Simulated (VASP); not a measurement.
Wanted: the native input for a VASP 6.6.1 run.

* Task: single point
* Functional: PBE
* Dispersion: D3(BJ)
* Potentials or basis: VASP PAW PBE potentials, release 64 (Al, As)
* Cutoff: 400 eV
* k mesh: 9 × 9 × 1
* Occupations: gaussian, width 0.05 eV
* Spin: no spin polarisation
* Dipole correction: yes
* Further INCAR settings: ALGO = Normal; EDIFF = 1e-06; NBANDS = 16; NELMDL = -8

The structure of AlAs lies in POSCAR:

```
AlAs
1.0
    4.0381638297      0.0000000000      0.0000000000
   -2.0190819148      3.4971524611      0.0000000000
    0.0000000000      0.0000000000     18.4172773816
Al As
2 2
Direct
    0.3333333333      0.6666666667      0.2898886463
    0.6666666667      0.3333333333      0.3872996951
    0.6666666667      0.3333333333      0.2443357890
    0.3333333333      0.6666666667      0.4328506410
```

These files were run (other wordings do the same):

INCAR

```
SYSTEM = AlAs
PREC = Accurate
ENCUT = 400
EDIFF = 1E-6
ISMEAR = 0
SIGMA = 0.05
LREAL = .FALSE.
LASPH = .TRUE.
NELM = 120
ALGO = Normal
ISIF = 2
LWAVE = .FALSE.
LCHARG = .FALSE.
LDIPOL = .TRUE.
IDIPOL = 3
DIPOL = 0.5 0.5 0.339
GGA = PE
IVDW = 12
NBANDS = 16
GGA_COMPAT = .FALSE.
NELMDL = -8
```

KPOINTS

```
regular mesh
0
G
  9 9 1
  0 0 0
```

Potentials or basis: VASP PAW PBE potentials, release 64 (Al, As).

Command:

```console
$ cat potpaw_PBE.64/Al/POTCAR potpaw_PBE.64/As/POTCAR > POTCAR
$ mpirun -np 1 vasp_std > vasp.out
```

It gave:

| Item | Value |
| --- | --- |
| Largest force | 0.035 eV/Å |
| Band gap on the k mesh | 1.30 eV (least direct gap 1.31 eV) |
| Dispersion energy per atom | -0.224 eV |

Wall time 99 s on 1 thread of Intel Xeon 8481C, with other jobs on the host, peak memory 0.3 GiB.
